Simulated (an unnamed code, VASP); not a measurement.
CaS: VASP beside the unnamed code

INCAR

```
ALGO     = Normal         # electronic algorithm
EDIFF    = 1E-6           # SCF threshold, eV
ENCUT    = 500            # plane-wave cutoff, eV
GGA      = PE             # functional
GGA_COMPAT= F            
ISIF     = 2              # what is computed and relaxed
ISMEAR   = -1             # smearing method
LASPH    = T              # aspherical terms in the spheres
LCHARG   = F              # write CHGCAR
LREAL    = F              # projectors in reciprocal space
LWAVE    = F              # write WAVECAR
NBANDS   = 78             # bands
NELM     = 120            # most SCF steps
PREC     = Accurate       # precision mode
SIGMA    = 0.02           # smearing width, eV
```

File KPOINTS:

```
k-points
0
Gamma
  4 4 4
```

The input POSCAR:

```
CaS
1.0
    0.0000000000      5.6860000000     -5.6860000000
    5.6860000000      5.6860000000      0.0000000000
    5.6860000000      0.0000000000     -5.6860000000
Ca S
8 8
Direct
    0.5064816365      0.0007147041      0.4932214880
    0.4881973455      0.5091589507      0.5010685546
    0.0061841606      0.9989205204      0.5114031007
    0.9955832731      0.4970331411      0.4939090079
    0.4971450416      0.0015500981      0.9970601316
    0.4920299675      0.4984946758      0.0135187712
    0.9889495442      0.0086571079      0.0029928959
    0.0109001037      0.4893259153      0.0032767729
    0.2485571105      0.7550324482      0.2441337542
    0.2608660941      0.2455730687      0.2438545764
    0.7475689690      0.7545003891      0.2347976734
    0.7575685755      0.2456783253      0.2500282514
    0.2453397877      0.7527409032      0.7591233677
    0.2441451645      0.2477524632      0.7487405867
    0.7633021942      0.7478290406      0.7473938009
    0.7508146230      0.2460741093      0.7513630466
```

Input for the unnamed code:

```yaml
crystal:
  lattice:
    - [0.0, 5.686, -5.686]
    - [5.686, 5.686, 0.0]
    - [5.686, 0.0, -5.686]
  atoms:
    - { symbol: Ca, position: [0.5064816365, 0.0007147041, 0.493221488] }
    - { symbol: Ca, position: [0.4881973455, 0.5091589507, 0.5010685546] }
    - { symbol: Ca, position: [0.0061841606, 0.9989205204, 0.5114031007] }
    - { symbol: Ca, position: [0.9955832731, 0.4970331411, 0.4939090079] }
    - { symbol: Ca, position: [0.4971450416, 0.0015500981, 0.9970601316] }
    - { symbol: Ca, position: [0.4920299675, 0.4984946758, 0.0135187712] }
    - { symbol: Ca, position: [0.9889495442, 0.0086571079, 0.0029928959] }
    - { symbol: Ca, position: [0.0109001037, 0.4893259153, 0.0032767729] }
    - { symbol: S, position: [0.2485571105, 0.7550324482, 0.2441337542] }
    - { symbol: S, position: [0.2608660941, 0.2455730687, 0.2438545764] }
    - { symbol: S, position: [0.747568969, 0.7545003891, 0.2347976734] }
    - { symbol: S, position: [0.7575685755, 0.2456783253, 0.2500282514] }
    - { symbol: S, position: [0.2453397877, 0.7527409032, 0.7591233677] }
    - { symbol: S, position: [0.2441451645, 0.2477524632, 0.7487405867] }
    - { symbol: S, position: [0.7633021942, 0.7478290406, 0.7473938009] }
    - { symbol: S, position: [0.750814623, 0.2460741093, 0.7513630466] }
basis:
  ecutwfc: 420
kpoints:
  mp_grid: { grid: [4, 4, 4] }
hamiltonian:
  xc: pbe
scf:
  occupations: { method: fermi_dirac, width: 0.02 }
output:
  forces: true
  stress: true
  eigenvalues: true
  populations: true
```

Alike in both runs: task single point; functional PBE; k mesh 4 × 4 × 4; occupations fermi-dirac, width 0.02 eV; no spin polarisation.

|  | VASP | unnamed code |
| --- | --- | --- |
| version | VASP 6.6.1 | unnamed code |
| potentials or method | VASP PAW PBE potentials, release 64 (Ca_sv, S), cutoff 500 eV | scalar-relativistic, plane waves, PAW |
| valence electrons in the cell | 128 | 128 |

VASP gave:

* gap on the k mesh at the Fermi level (eV): 2.34
* least direct gap on the mesh (eV): 2.34
* pressure (GPa): 1.1
* rms of the force components (eV/Å): 0.239

Problem. Which values does the unnamed code return?

Solution. gap on the k mesh at the Fermi level (eV): 2.34; least direct gap on the mesh (eV): 2.34; pressure (GPa): 0.9; rms of the force components (eV/Å): 0.237.

Atom by atom the forces differ by 0.002 eV/Å (rms over components). The functional is the same, so the differences come from potentials, cutoffs and numerics.

Time and hardware:

- unnamed code: 29 s of wall time on 4 threads (processor not recorded), started by `dft run input.yaml --threads 4 --pin off --max-ram 5120MiB --backend cpu --events-out ev --progress --plain --runs-dir out`.

Each run was timed once on a host shared with other jobs, which can slow it. A run may also have computed things that aren't shown. The unnamed code was a development build. These times show the scale of the cost.
